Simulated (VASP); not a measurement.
Write the native input for VASP 6.6.1 that does the following.

```yaml
Task: relaxation of cell and atoms
Functional: LDA
Potentials_or_basis: VASP PAW LDA potentials, release 64 (Mg, S)
Cutoff: 600 eV
k_mesh: 7 × 7 × 7
Occupations: gaussian, width 0.01 eV
Spin: no spin polarisation
Dipole_correction: no
Further_INCAR_settings: ALGO = Normal; EDIFF = 1e-07; IBRION = 2; EDIFFG = -0.01; NSW = 80; ISIF = 3
```

The structure of MgS lies in POSCAR:

```
MgS
1.0
    3.6792890000      0.0000000000      0.0000000000
    1.8396445000      3.1863577419      0.0000000000
    1.8396445000      1.0621192473      3.0041268887
Mg S
1 1
Direct
    0.0000000000      0.0000000000      0.0000000000
    0.5000000000      0.5000000000      0.5000000000
```

The input as run:

INCAR

```
PREC = Accurate ; ENCUT = 600
EDIFF = 1E-7 ; ISMEAR = 0
SIGMA = 0.01 ; LREAL = F
LASPH = T ; NELM = 120
ALGO = Normal ; ISIF = 3
LWAVE = F ; LCHARG = F
IBRION = 2 ; NSW = 80
EDIFFG = -0.01 ; GGA_COMPAT = F
NELMIN = 4
```

KPOINTS

```
regular mesh
0
Gamma
  7 7 7
```

Potentials or basis: VASP PAW LDA potentials, release 64 (Mg, S).

The run is started by

```sh
$ cat potpaw_LDA.64/Mg/POTCAR potpaw_LDA.64/S/POTCAR > POTCAR
$ mpirun -np 1 vasp_std > vasp.out
```

It gave:

- Relaxed volume: 16.76 Å³/atom
- Relaxed cell: a = 3.619 Å, b = 3.619 Å, c = 3.619 Å, α = 60.00°, β = 60.00°, γ = 60.00°
- Space group after relaxing (to 0.1 Å): Fm-3m (No. 225)
- Energy gained by relaxing: 10.6 meV/atom
- Ionic steps: 3
- Pressure after relaxing: 0.0 GPa
- Band gap on the k mesh: 2.88 eV (least direct gap 3.89 eV)

Caveat: an odd mesh through Γ misses points on the zone boundary, where band edges can lie.

It took 25 s on 1 thread of Intel Xeon 8481C, on a shared host, peak memory 0.16 GiB.
